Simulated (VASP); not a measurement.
Set up this calculation in VASP 6.6.1, as the native input.

```yaml
Task: relaxation of cell and atoms
Functional: HSE06
Potentials_or_basis: VASP PAW PBE potentials, release 64 (Pb_d)
Cutoff: 600 eV
k_mesh: 5 × 5 × 5
Occupations: fermi-dirac, width 0.05 eV
Spin: no spin polarisation
Dipole_correction: no
Grid_for_exact_exchange_PRECFOCK: Normal
Further_INCAR_settings: ALGO = Normal; EDIFF = 1e-06; IBRION = 2; EDIFFG = -0.01; NSW = 60; ISIF = 3
Share_of_exact_exchange: 0.25
Screening_parameter: 0.2079 1/Å
```

Crystal: Pb.

```xyz
1
Lattice="-1.9797 1.9797 1.9797 1.9797 -1.9797 1.9797 1.9797 1.9797 -1.9797" Properties=species:S:1:pos:R:3 pbc="T T T"
Pb    0.0000    0.0000    0.0000
```

This isn't the form of Pb at room conditions, which is fcc.

One way to write it, as run:

POSCAR

```
Pb
1.0
   -1.9796595667      1.9796595667      1.9796595667
    1.9796595667     -1.9796595667      1.9796595667
    1.9796595667      1.9796595667     -1.9796595667
Pb
1
Direct
    0.0000000000      0.0000000000      0.0000000000
```

INCAR.step1

```
ALGO = Normal ; EDIFF = 1E-5
ENCUT = 600 ; GGA = PE
ISMEAR = -1 ; LASPH = True
LCHARG = False ; LREAL = False
LWAVE = True ; NBANDS = 13
NELM = 60 ; PREC = Accurate
SIGMA = 0.05
```

INCAR.step2

```
ALGO = Normal ; EDIFF = 1E-6
EDIFFG = -0.01 ; ENCUT = 600
GGA = PE ; HFSCREEN = 0.2079
IBRION = 2 ; ISIF = 3
ISMEAR = -1 ; ISTART = 1
LASPH = True ; LCHARG = False
LHFCALC = True ; LREAL = False
LWAVE = False ; NELM = 60
NSW = 60 ; PREC = Accurate
PRECFOCK = Normal ; SIGMA = 0.05
```

KPOINTS

```
k-points
0
Gamma
  5 5 5
```

Potentials or basis: VASP PAW PBE potentials, release 64 (Pb_d).

The run is started by

```console
$ cat potpaw_PBE.64/Pb_d/POTCAR > POTCAR
$ cp INCAR.step1 INCAR
$ mpirun -np 1 vasp_std > vasp.out
$ cp INCAR.step2 INCAR
$ mpirun -np 1 vasp_std > vasp.out
```

Results of the run:

* Relaxed volume: 32.17 Å³/atom
* Relaxed cell: a = 3.470 Å, b = 3.470 Å, c = 3.470 Å, α = 109.47°, β = 109.47°, γ = 109.47°
* Space group after relaxing (to 0.1 Å): Im-3m (No. 229)
* Energy gained by relaxing: 5.8 meV/atom
* Ionic steps: 11
* Pressure after relaxing: 0.0 GPa
* Band gap on the k mesh: zero (bands 7 and 8 overlap by 9.63 eV)

Caveat: the k points lie up to 0.44 Å⁻¹ apart in the final cell, too coarse for converged energies and pressures of a metal; the PAW data sets were made with another functional, which shifts forces and pressure a little; spin-orbit coupling is left out, which moves the levels of the heavy elements.

Wall time 55 min on 1 thread of Intel(R) Xeon(R) Platinum 8488C (Sapphire Rapids), with other jobs on the host, peak memory 0.29 GiB.
